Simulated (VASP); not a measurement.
# SbMo3: single point with PBE

SbMo3:

```
Sb Mo
1.0
     5.65223    0.00000    0.00000
    -2.82611    4.89497    0.00000
     0.00000    0.00000    4.86626
Sb Mo
2 6
Direct
  0.33333 0.66667 0.25000
  0.66667 0.33333 0.75000
  0.83613 0.67225 0.25000
  0.16387 0.83613 0.75000
  0.32775 0.16387 0.25000
  0.16387 0.32775 0.75000
  0.83613 0.16387 0.25000
  0.67225 0.83613 0.75000
```

```
Program             : VASP 6.6.1
Task                : single point
Functional          : PBE
Potentials or basis : VASP PAW PBE potentials, release 64 (Sb, Mo_sv)
Cutoff              : 520 eV
k mesh              : 6 × 6 × 4
Occupations         : gaussian, width 0.1 eV
Spin                : no spin polarisation
```

The pressure is 0.5 GPa, the largest force is 0.030 eV/Å and the band gap on the k mesh is zero (bands 47 and 48 overlap by 0.83 eV).

Forces on the atoms (eV/Å):
```
Sb   0.000  0.000  0.000
Sb   0.000  0.000  0.000
Mo   0.000  0.030  0.000
Mo  -0.026  0.015  0.000
Mo  -0.026 -0.015  0.000
Mo   0.000 -0.030  0.000
Mo   0.026 -0.015  0.000
Mo   0.026  0.015  0.000
```

Stress tensor (GPa, compression positive):
```
0.56 0.00 0.00
0.00 0.56 0.00
0.00 0.00 0.43
```

Levels at points of the mesh, in eV from the Fermi level:
| k point | band 45 | band 46 | band 47 | band 48 | band 49 | band 50 |
| --- | --- | --- | --- | --- | --- | --- |
| (0.00, 0.00, 0.00) | -1.20 | 0.33 | 0.33 | 0.65 | 0.65 | 0.76 |
| (0.50, 0.00, 0.00) | -0.72 | -0.70 | -0.63 | -0.26 | 0.42 | 0.54 |
| (0.00, 0.00, 0.50) | 0.17 | 0.17 | 0.17 | 0.17 | 0.45 | 0.45 |
| (0.50, 0.00, 0.50) | -0.50 | -0.50 | -0.12 | -0.12 | 0.23 | 0.23 |

It took 2.4 min on 1 thread of Intel(R) Xeon(R) 6975P-C (Granite Rapids), on a shared host, peak memory 0.31 GiB.

Caveat: spin-orbit coupling is left out, which moves the levels of the heavy elements.
